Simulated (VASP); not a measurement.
# HfN (Fm-3m) in VASP: relaxation of cell and atoms with LDA

Aim: the relaxation of cell and atoms of HfN with LDA.

All numbers are computed with VASP 6.6.1; they aren't measurements. Logs are shortened: lines on timing, memory, paths and dates and some standing lists are left out, and cuts for length are marked.

### Step 1. The cell of the first run

It takes space group Fm-3m (No. 225, cubic). The conventional cell has a = 4.512 Å, b = 4.512 Å, c = 4.512 Å, α = 90.00°, β = 90.00°, γ = 90.00°. Within 3.0 Å of Hf (site symmetry m-3m) lie 6 N at 2.26 Å. N (site symmetry m-3m) has 6 Hf at 2.26 Å within 3.0 Å.

### Step 2. Relaxation of cell and atoms, LDA

Contents of INCAR:

```
SYSTEM = HfN
ALGO = Normal ; EDIFF = 1E-7
EDIFFG = -0.05 ; ENCUT = 600
GGA = CA ; GGA_COMPAT = .False.
IBRION = 2 ; ISIF = 3
ISMEAR = 0 ; LASPH = .True.
LCHARG = .False. ; LREAL = .False.
LWAVE = .False. ; NELM = 120
NELMIN = 4 ; NSW = 100
PREC = Accurate ; SIGMA = 0.1
```

Contents of KPOINTS:

```
k-points
0
Gamma
  8 8 8
  0 0 0
```

Contents of POSCAR:

```
HfN
1.0
    0.0000000000      2.2558601200      2.2558601200
    2.2558601200      0.0000000000      2.2558601200
    2.2558601200      2.2558601200      0.0000000000
Hf N
1 1
Direct
    0.0000000000      0.0000000000      0.0000000000
    0.5000000000      0.5000000000      0.5000000000
```

Potentials or basis: VASP PAW LDA potentials, release 64 (Hf_pv, N).

On the command line:

```bash
cat potpaw_LDA.64/Hf_pv/POTCAR potpaw_LDA.64/N/POTCAR > POTCAR
mpirun -np 1 vasp_std > vasp.out
```

OUTCAR:

```text
SYSTEM = HfN
   EDIFF = 1E-7
   EDIFFG = -0.05
   ENCUT = 600
   GGA = CA
   IBRION = 2
   ISIF = 3
   ISMEAR = 0
   LASPH = .True.
   LREAL = .False.
   NELM = 120
   NELMIN = 4
   NSW = 100
   PREC = Accurate

 ion  position               nearest neighbor table
   1  0.000  0.000  0.000-   2 2.26   2 2.26   2 2.26   2 2.26   2 2.26   2 2.26
   2  0.500  0.500  0.500-   1 2.26   1 2.26   1 2.26   1 2.26   1 2.26   1 2.26

  LATTYP: Found a face centered cubic cell.
 ALAT       =     4.5117202400

  Lattice vectors:

 A1 = (   0.0000000000,   2.2558601200,   2.2558601200)
 A2 = (   2.2558601200,   0.0000000000,   2.2558601200)
 A3 = (   2.2558601200,   2.2558601200,   0.0000000000)

Analysis of symmetry for initial positions (statically):
=====================================================================
 Subroutine PRICEL returns:
 Original cell was already a primitive cell.

 Routine SETGRP: Setting up the symmetry group for a
 face centered cubic supercell.

 Subroutine GETGRP returns: Found 48 space group operations
 (whereof 48 operations were pure point group operations)
 out of a pool of 48 trial point group operations.

The static configuration has the point symmetry O_h .

Analysis of symmetry for dynamics (positions and initial velocities):
=====================================================================
 Subroutine PRICEL returns:
 Original cell was already a primitive cell.

 Routine SETGRP: Setting up the symmetry group for a
 face centered cubic supercell.

 Subroutine GETGRP returns: Found 48 space group operations
 (whereof 48 operations were pure point group operations)
 out of a pool of 48 trial point group operations.

The dynamic configuration has the point symmetry O_h .

 Subroutine INISYM returns: Found 48 space group operations
 (whereof 48 operations are pure point group operations),
 and found     1 'primitive' translations

----------------------------------------------------------------------------------------

                                     Primitive cell

  volume of cell :      22.9597

  direct lattice vectors                    reciprocal lattice vectors
     0.000000000  2.255860120  2.255860120    -0.221644948  0.221644948  0.221644948
     2.255860120  0.000000000  2.255860120     0.221644948 -0.221644948  0.221644948
     2.255860120  2.255860120  0.000000000     0.221644948  0.221644948 -0.221644948

  length of vectors
     3.190267977  3.190267977  3.190267977     0.383900312  0.383900312  0.383900312

  position of ions in fractional coordinates (direct lattice)
     0.000000000  0.000000000  0.000000000
     0.500000000  0.500000000  0.500000000

  ion indices of the primitive-cell ions
   primitive index   ion index
                 1           1
                 2           2

----------------------------------------------------------------------------------------

 KPOINTS: k-points

Automatic generation of k-mesh.
 Grid dimensions read from file:
 generate k-points for:    8    8    8

 Generating k-lattice:

  Cartesian coordinates                     Fractional coordinates (reciprocal lattice)
    -0.027705619  0.027705619  0.027705619     0.125000000  0.000000000  0.000000000
     0.027705619 -0.027705619  0.027705619     0.000000000  0.125000000  0.000000000
     0.027705619  0.027705619 -0.027705619     0.000000000  0.000000000  0.125000000

  Length of vectors
     0.047987539  0.047987539  0.047987539

  Shift w.r.t. Gamma in fractional coordinates (k-lattice)
     0.000000000  0.000000000  0.000000000

 Subroutine IBZKPT returns following result:
 ===========================================

 Found     29 irreducible k-points:

 Following reciprocal coordinates:
            Coordinates               Weight
  0.000000  0.000000  0.000000      1.000000
  0.125000  0.000000  0.000000      8.000000
  0.250000  0.000000  0.000000      8.000000
  0.375000  0.000000  0.000000      8.000000
  0.500000  0.000000  0.000000      4.000000
  0.125000  0.125000  0.000000      6.000000
[... 16 lines left out ...]
  0.500000  0.250000  0.125000     48.000000
 -0.375000  0.250000  0.125000     24.000000
 [... further k-points ...]
   k-points           NKPTS =     29   k-points in BZ     NKDIM =     29   number of bands    NBANDS=     11
   number of dos      NEDOS =    301   number of ions     NIONS =      2
   total plane-waves  NPLWV =  21952
   dimension x,y,z NGX =    28 NGY =   28 NGZ =   28
   dimension x,y,z NGXF=    56 NGYF=   56 NGZF=   56
   ions per type =               1   1
   NGX,Y,Z   is equivalent  to a cutoff of  14.59, 14.59, 14.59 a.u.
   NGXF,Y,Z  is equivalent  to a cutoff of  29.18, 29.18, 29.18 a.u.
 SYSTEM =  HfN
   PREC   = accura    normal or accurate (medium, high low for compatibility)
   ISTART =      0    job   : 0-new  1-cont  2-samecut
   ICHARG =      2    charge: 1-file 2-atom 10-const
   ISPIN  =      1    spin polarized calculation?
   LNONCOLLINEAR =      F non collinear calculations
   LSORBIT =      F    spin-orbit coupling
   LASPH  =      T    aspherical Exc in radial PAW
   ENCUT  =  600.0 eV  44.10 Ry    6.64 a.u.   6.37  6.37  6.37*2*pi/ulx,y,z
   NELM   =    120;   NELMIN=  4; NELMDL= -5     # of ELM steps
   EDIFF  = 0.1E-06   stopping-criterion for ELM
   LREAL  =      F    real-space projection
   EDIFFG = -.5E-01   stopping-criterion for IOM
   NSW    =    100    number of steps for IOM
   IBRION =      2    ionic relax: 0-MD 1-quasi-New 2-CG
   NFREE  =      1    steps in history (QN), initial steepest desc. (CG)
   ISIF   =      3    stress and relaxation
   ISYM   =      2    0-nonsym 1-usesym 2-fastsym
   POTIM  = 0.5000    time-step for ionic-motion
   TEBEG  =    0.0;   TEEND  =   0.0 temperature during run
   PSTRESS=    0.0 pullay stress
   NELECT =      15.0000    total number of electrons
   NUPDOWN=      -1.0000    fix difference up-down
   EMIN   =  10.00;   EMAX   =-10.00  energy-range for DOS
   EFERMI =   0.00;   METHOD = LEGACY
   ISMEAR =     0;   SIGMA  =   0.10  broadening in eV -4-tet -1-fermi 0-gaus
   EFERMI_NEDOS =   21; number of points for ismear=-14 and -15
   IALGO  =     38    algorithm
   IMIX   =      4    mixing-type and parameters
     AMIX     =   0.40;   BMIX     =  1.00
     AMIX_MAG =   1.60;   BMIX_MAG =  1.00
  volume/ion in A,a.u.               =      11.48        77.47
  Fermi-wavevector in a.u.,A,eV,Ry     =   1.420528  2.684408 27.455188  2.017899
  Thomas-Fermi vector in A             =   2.541434
   LORBIT       =      0    0 simple, 1 ext, 2 COOP (PROOUT), +10 PAW based schemes
   GGA     = CA    functional components
   LHFCALC =     F    Hartree Fock is set to
   AEXX    =    0.0000 exact exchange contribution
   IVDW    =     0    specifies the selected vdW correction
   LEPSILON=     F    determine dielectric tensor
   LRPA    =     F    only Hartree local field effects (RPA)
 conjugate gradient relaxation of ions
 non-spin polarized calculation
 Gauss-broadening in eV      SIGMA  =   0.10
  energy-cutoff  :      600.00
  volume of cell :       22.96
 maximum number of plane-waves:       778
 NGX is ok and might be reduce to    28

--------------------------------------- Ionic step        1  -------------------------------------------

 number of electron      15.0000002 magnetization

 Free energy of the ion-electron system (eV)
  ---------------------------------------------------
  ext. energy  EPLUGINS =         0.00000000
  ---------------------------------------------------
  free energy    TOTEN  =       -23.83300770 eV

  energy without entropy =      -23.82866034  energy(sigma->0) =      -23.83083402

------------------------ aborting loop because EDIFF is reached ----------------------------------------

  FORCE on cell =-STRESS in cart. coord.  units (eV):
  Direction    XX          YY          ZZ          XY          YZ          ZX
  --------------------------------------------------------------------------------------
  -------------------------------------------------------------------------------------
  Total       -1.3367179     -1.3367179     -1.3367179      0.0000000      0.0000000     -0.0000000
  in kB      -93.2789934    -93.2789934    -93.2789934      0.0000000      0.0000000     -0.0000000
  external PRESSURE =     -93.2789934 kB  Pullay stress =       0.0000000 kB
[... 57 lines left out ...]
  energy  without entropy=      -23.7532987405  energy(sigma->0) =      -23.75546695

--------------------------------------- Ionic step        3  -------------------------------------------

 number of electron      15.0000001 magnetization

 Free energy of the ion-electron system (eV)
  ---------------------------------------------------
  ext. energy  EPLUGINS =         0.00000000
  ---------------------------------------------------
  free energy    TOTEN  =       -23.85499424 eV

  energy without entropy =      -23.85067090  energy(sigma->0) =      -23.85283257

 E-fermi :   8.5123     XC(G=0): -13.1664

 val. band max:        8.4695468205   @ k =   0.1250   0.0000   0.0000
 cond. band min:       8.5279156106   @ k =   0.3750   0.1250   0.0000
 fundamental gap:      0.0583687901
 Fermi energy:         8.5123041562

 k-point     1 :       0.0000    0.0000    0.0000
  band No.  band energies     occupation
      1     -22.2820      2.00000
      2     -22.2820      2.00000
      3     -22.2820      2.00000
      4      -8.9110      2.00000
      5       5.5462      2.00000
      6       5.5462      2.00000
      7       5.5462      2.00000
      8       8.1076      2.00000
      9       8.1076      2.00000
     10       8.1076      2.00000
     11      10.5157      0.00000
[... 309 lines left out ...]
 k-point    24 :      -0.3750    0.2500    0.1250
  band No.  band energies     occupation
      1     -23.2205      2.00000
      2     -22.6617      2.00000
      3     -22.4764      2.00000
      4      -6.5194      2.00000
      5       0.6963      2.00000
      6       2.7321      2.00000
      7       2.7415      2.00000
      8      10.2398      0.00000
      9      10.6744      0.00000
     10      13.0663      0.00000
     11      15.2887      0.00000

 [... further k-points ...]

------------------------ aborting loop because EDIFF is reached ----------------------------------------

  FORCE on cell =-STRESS in cart. coord.  units (eV):
  Direction    XX          YY          ZZ          XY          YZ          ZX
  --------------------------------------------------------------------------------------
  -------------------------------------------------------------------------------------
  Total       -0.0315245     -0.0315245     -0.0315245      0.0000000      0.0000000      0.0000000
  in kB       -2.2708919     -2.2708919     -2.2708919      0.0000000      0.0000000      0.0000000
  external PRESSURE =      -2.2708919 kB  Pullay stress =       0.0000000 kB
[... 17 lines left out ...]
  FREE ENERGIE OF THE ION-ELECTRON SYSTEM (eV)
  ---------------------------------------------------
  free  energy   TOTEN  =       -23.8549942367 eV

  energy  without entropy=      -23.8506708983  energy(sigma->0) =      -23.85283257

 reached required accuracy - stopping structural energy minimisation
```

Wall time 29 s (1 thread of Intel Xeon 8481C, shared host); peak memory 0.15 GiB.

What came out:

```
Free energy                           : -23.8550 eV
Relaxed volume                        : 11.12 Å³/atom
Relaxed cell                          : a = 3.157 Å, b = 3.157 Å, c = 3.157 Å, α = 60.00°, β = 60.00°, γ = 60.00°
Space group after relaxing (to 0.1 Å) : Fm-3m (No. 225)
Energy gained by relaxing             : 11.0 meV/atom
Ionic steps                           : 3
Pressure after relaxing               : -0.2 GPa
Band gap on the k mesh                : zero (an odd number of electrons rules out a gap without spin polarisation)
```

Step by step:
```tsv
step	energy change (eV)	largest force (eV/Å)	pressure (GPa)	volume (Å³)
1	0.0000	0.0000	-9.33	22.96
2	0.0754	0.0000	23.37	20.81
3	-0.0220	0.0000	-0.23	22.24
```

Final structure:
```
Hf N
1.0
     0.00000    2.23208    2.23208
     2.23208    0.00000    2.23208
     2.23208    2.23208    0.00000
Hf N
1 1
Cartesian
  0.0000 0.0000 0.0000
  2.2321 2.2321 2.2321
```

Caveat: spin-orbit coupling is left out, which moves the levels of the heavy elements; an odd number of electrons without spin polarisation forces a metal; a magnetic or distorted state may lie lower.

The gap in the log of VASP goes by the Fermi energy; the results here count the filled bands.